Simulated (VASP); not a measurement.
Set up this calculation in VASP 6.6.1, as the native input.

```
Task                   : single point
Functional             : PBEsol
Potentials or basis    : VASP PAW PBE potentials, release 64 (Si, W_sv)
Cutoff                 : 520 eV
k mesh                 : 9 × 9 × 1
Occupations            : gaussian, width 0.05 eV
Spin                   : collinear spin
Starting moments       : [0.0, 0.0, 0.0, 0.0, 0.0, 0.0, 4.0] μB
Dipole correction      : yes
Further INCAR settings : ALGO = Normal; EDIFF = 1e-06; NBANDS = 32
```

The structure of Si6W lies in POSCAR:

```
Si6W
1.0
    3.8248883545      0.0000000000      0.0000000000
   -1.9124441773      3.3124504817      0.0000000000
    0.0000000000      0.0000000000     26.1211317213
Si W
6 1
Direct
    0.6666666667      0.3333333333      0.3254070340
    0.3333333333      0.6666666667      0.3559122531
    0.3333333333      0.6666666667      0.4464642100
    0.6666666667      0.3333333333      0.4756407863
    0.6666666667      0.3333333333      0.5672640819
    0.3333333333      0.6666666667      0.5929366410
    0.3333333333      0.6666666667      0.6858804833
```

One way to write it, as run:

INCAR

```
PREC = Accurate
ENCUT = 520
EDIFF = 1E-6
ISMEAR = 0
SIGMA = 0.05
LREAL = F
LASPH = T
NELM = 150
ALGO = Normal
ISIF = 2
LWAVE = F
LCHARG = F
ISPIN = 2
MAGMOM = 0 0 0 0 0 0 4
LORBIT = 11
LMAXMIX = 4
LDIPOL = T
IDIPOL = 3
DIPOL = 0.5 0.5 0.493
GGA = PS
NBANDS = 32
```

KPOINTS

```
regular mesh
0
Gamma
  9 9 1
```

Potentials or basis: VASP PAW PBE potentials, release 64 (Si, W_sv).

Run with:

```sh
$ cat potpaw_PBE.64/Si/POTCAR potpaw_PBE.64/W_sv/POTCAR > POTCAR
$ mpirun -np 1 vasp_std > vasp.out
```

It gave:

```
Largest force                                         : 0.783 eV/Å
Net moment                                            : 3.10 μB per cell
Site moments                                          : Si +0.02, +0.01, +0.04, -0.05 (each value once); W +2.13 μB
Valence electrons inside the program's atomic spheres : Si 1.65, 1.68, 1.69, 1.70, 1.73 (each value once); W 11.65
```

Caveat: the PAW data sets were made with another functional, which shifts forces and pressure a little.

Run time: 12 min on 1 thread of Intel(R) Xeon(R) 6975P-C (Granite Rapids), on a shared host, peak memory 0.61 GiB.
